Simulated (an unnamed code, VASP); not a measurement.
Cu: VASP beside the unnamed code

File INCAR:

```
SYSTEM = Cu
ALGO     = Normal         ! electronic algorithm
EDIFF    = 1E-6           ! SCF threshold, eV
ENCUT    = 820            ! plane-wave cutoff, eV
GGA      = CA             ! functional
GGA_COMPAT= .False.      
ISIF     = 2              ! what is computed and relaxed
ISMEAR   = 0              ! smearing method
LASPH    = .True.         ! aspherical terms in the spheres
LCHARG   = .True.         ! write CHGCAR
LELF     = .True.         ! ELF
LREAL    = .False.        ! projectors in reciprocal space
LVHAR    = .True.       
LWAVE    = .False.        ! write WAVECAR
NBANDS   = 16             ! bands
NELM     = 120            ! most SCF steps
PREC     = Accurate       ! precision mode
SIGMA    = 0.15           ! smearing width, eV
```

File KPOINTS:

```
k-points
0
Gamma
  24 24 24
  0 0 0
```

Contents of POSCAR:

```
Cu
1.0
   -1.4465752522      1.4465752522      1.2796404681
    1.4465752522     -1.4465752522      1.2796404681
    1.4465752522      1.4465752522     -1.2796404681
Cu
1
Direct
    0.0000000000      0.0000000000      0.0000000000
```

Input for the unnamed code:

```yaml
crystal:
  lattice:
    - [-1.4465752522, 1.4465752522, 1.2796404681]
    - [1.4465752522, -1.4465752522, 1.2796404681]
    - [1.4465752522, 1.4465752522, -1.2796404681]
  atoms:
    - { symbol: Cu, position: [0.0, 0.0, 0.0] }
basis:
  ecutwfc: 520.0
kpoints:
  mp_grid: { grid: [24, 24, 24] }
hamiltonian:
  xc: lda
  pseudopotentials: { kind: paw, paw: { folder: soft_1 } }
scf:
  occupations: { method: gaussian, width: 0.15 }
output:
  forces: true
  stress: true
  eigenvalues: true
```

Alike in both runs: task single point; functional LDA; k mesh 24 × 24 × 24; occupations gaussian, width 0.15 eV; no spin polarisation.

|  | VASP | unnamed code |
| --- | --- | --- |
| version | VASP 6.6.1 | unnamed code |
| potentials or method | VASP PAW LDA potentials, release 64 (Cu_sv_GW) | scalar-relativistic, plane waves, PAW |
| plane-wave cutoff (eV) | 820 | 520 |
| valence electrons in the cell | 19 | 19 |

```tsv
	VASP	unnamed code	unnamed code less VASP
gap on the k mesh at the Fermi level (eV)	none	none	-
pressure (GPa)	3.6	4.3	+0.74
traceless stress, the component that is largest in VASP (GPa)	1.49	1.46	-0.025
```

The unnamed code warns that its potentials were made for another functional, while VASP's fit it. LDA's correlation is that of Perdew and Zunger in VASP and of Perdew and Wang (1992) in the unnamed code. A gap of «none» marks a metal or a gap that the smearing closes.

Time and hardware:

|  | VASP | unnamed code |
| --- | --- | --- |
| wall time | not given | 4.2 s |
| run on | 1 core | 1 thread |
| processor | Intel Xeon Platinum 8488C (Sapphire Rapids) | AMD EPYC 9R45 (Zen 5) |
| launch command | `mpirun -np 1 vasp_std > vasp.out` | `dft run input.yaml --threads 1 --pin off --max-ram 2048MiB --backend cpu --events-out ev --progress --plain --runs-dir out` |

Each time is that of a single run on a host shared with other jobs, which can slow it. A run may also have computed things that aren't shown. The unnamed code was a development build. These times show the scale of the cost.
